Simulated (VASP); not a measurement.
TlBr, 2 atoms in the cell. It takes space group Pm-3m (No. 221, cubic). Conventional cell: a = 4.001 Å, b = 4.001 Å, c = 4.001 Å, α = 90.00°, β = 90.00°, γ = 90.00°. Tl (site symmetry m-3m) has 8 Br at 3.46 Å and 6 Tl at 4.00 Å within 4.6 Å. Within 4.6 Å of Br (site symmetry m-3m) lie 8 Tl at 3.46 Å and 6 Br at 4.00 Å. 

* Program: VASP 6.6.1
* Task: single point
* Functional: PBE
* Potentials or basis: VASP PAW PBE potentials, release 64 (Tl_d, Br)
* Cutoff: 500 eV
* k mesh: 8 × 8 × 8
* Occupations: fermi-dirac, width 0.1 eV
* Spin: no spin polarisation
* Dipole correction: no
* Further INCAR settings: ALGO = Normal; EDIFF = 1e-06; NBANDS = 17

Potentials or basis: VASP PAW PBE potentials, release 64 (Tl_d, Br).

Launch:

```console
$ cat potpaw_PBE.64/Tl_d/POTCAR potpaw_PBE.64/Br/POTCAR > POTCAR
$ mpirun -np 1 vasp_std > vasp.out
```

Hardware: 1 thread of AMD EPYC 7R13 Processor (Zen 3), on a shared host.

Problem. How long does it take, and how much memory?

Solution. Wall time 20 s on 1 thread of AMD EPYC 7R13 Processor (Zen 3) (shared host), peak memory 0.16 GiB. Counts: scf iterations 12, k points 35.
